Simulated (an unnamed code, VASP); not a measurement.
**BN: VASP beside the unnamed code**

```
B N
1.0
     2.48835    0.00000    0.00000
    -1.24418    2.15498    0.00000
     0.00000    0.00000    6.73365
B N
2 2
Direct
  0.33333 0.66667 0.25000
  0.66667 0.33333 0.75000
  0.33333 0.66667 0.75000
  0.66667 0.33333 0.25000
```

Change from the starting cell: normal strain along x +0.0000, normal strain along z +0.0367.

Alike in both runs: functional LDA; k mesh 12 × 12 × 4; occupations gaussian, width 0.05 eV; no spin polarisation.

The unnamed code relaxed the structure, and its values are those at the end. VASP's run is a single point on that final structure, the one shown.

```csv
,VASP,unnamed code
version,VASP 6.6.1,unnamed code
potentials or method,"VASP PAW LDA potentials, release 64 (B, N), cutoff 520 eV","scalar-relativistic, plane waves, PAW"
valence electrons in the cell,16,16
```

```tsv
	VASP	unnamed code	unnamed code less VASP
gap on the k mesh at the Fermi level (eV)	4.12	4.14	+0.012
least direct gap on the mesh (eV)	4.55	4.55	+0.006
pressure (GPa)	0.3	-0.3	-0.60
```

LDA's correlation is that of Perdew and Zunger in VASP and of Perdew and Wang (1992) in the unnamed code. The unnamed code's warnings: stress scf threshold loose.

Cost of the runs:

|  | VASP | unnamed code |
| --- | --- | --- |
| wall time | not given | 1.5 s |
| run on | 1 core | 1 thread |
| processor | AMD EPYC 9R45 (Zen 5) | Intel Xeon 6975P-C (Granite Rapids) |
| launch command | `mpirun -np 1 vasp_std > vasp.out` | `dft run input.yaml --threads 1 --pin off --max-ram 2048MiB --backend cpu --events-out ev --progress --plain --runs-dir out` |

Each time is that of a single run on a shared host, so it is rough. The unnamed code's time covers its whole relaxation. The unnamed code was a development build. These times show the scale of the cost.
